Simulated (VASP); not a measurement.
Wanted: the native input for a VASP 6.6.1 run.

| Quantity | Value |
| --- | --- |
| Task | single point |
| Functional | PBEsol |
| Potentials or basis | VASP PAW PBE potentials, release 64 (Nd, H) |
| Cutoff | 520 eV |
| k mesh | 8 × 8 × 8 |
| Occupations | fermi-dirac, width 0.05 eV |
| Spin | collinear spin, ferromagnetic start |
| Starting moments | [3.0, 0.0, 0.0] μB |
| Dipole correction | no |
| Further INCAR settings | ALGO = Normal; EDIFF = 1e-06; NBANDS = 19 |

The structure of NdH2 lies in POSCAR:

```
NdH2
1.0
    0.0000000000      2.6980360093      2.6980360093
    2.6980360093      0.0000000000      2.6980360093
    2.6980360093      2.6980360093      0.0000000000
Nd H
1 2
Direct
    0.0000000000      0.0000000000      0.0000000000
    0.7500000000      0.7500000000      0.7500000000
    0.2500000000      0.2500000000      0.2500000000
```

These files were run (other wordings do the same):

INCAR

```
PREC     = Accurate       # precision mode
ENCUT    = 520            # plane-wave cutoff, eV
EDIFF    = 1E-6           # SCF threshold, eV
ISMEAR   = -1             # smearing method
SIGMA    = 0.05           # smearing width, eV
LREAL    = False          # projectors in reciprocal space
LASPH    = True           # aspherical terms in the spheres
NELM     = 150            # most SCF steps
ALGO     = Normal         # electronic algorithm
ISIF     = 2              # what is computed and relaxed
LWAVE    = False          # write WAVECAR
LCHARG   = True           # write CHGCAR
ISPIN    = 2              # spin polarisation
MAGMOM   = 3 0 0          # initial moments
LORBIT   = 11             # projections on sites
LMAXMIX  = 6              # l up to which the mixer works
GGA      = PS             # functional
LELF     = True           # ELF
LVHAR    = True         
NBANDS   = 19             # bands
```

KPOINTS

```
Automatic mesh
0
Gamma
  8 8 8
```

Potentials or basis: VASP PAW PBE potentials, release 64 (Nd, H).

The run is started by

```console
$ cat potpaw_PBE.64/Nd/POTCAR potpaw_PBE.64/H/POTCAR > POTCAR
$ mpirun -np 1 vasp_std > vasp.out
```

It gave:

```
Pressure                                              : 1.1 GPa
Net moment                                            : 3.73 μB per cell
Site moments                                          : Nd +3.14; H -0.02 μB
Valence electrons inside the program's atomic spheres : Nd 11.11; H 0.55
```

Caveat: the magnetic or orbital state may not be the lowest; the PAW data sets were made with another functional, which shifts forces and pressure a little.

It took 73 s on 1 thread of Intel(R) Xeon(R) Platinum 8259CL CPU @ 2.50GHz (Skylake/Cascade Lake) (shared host), peak memory 0.19 GiB.
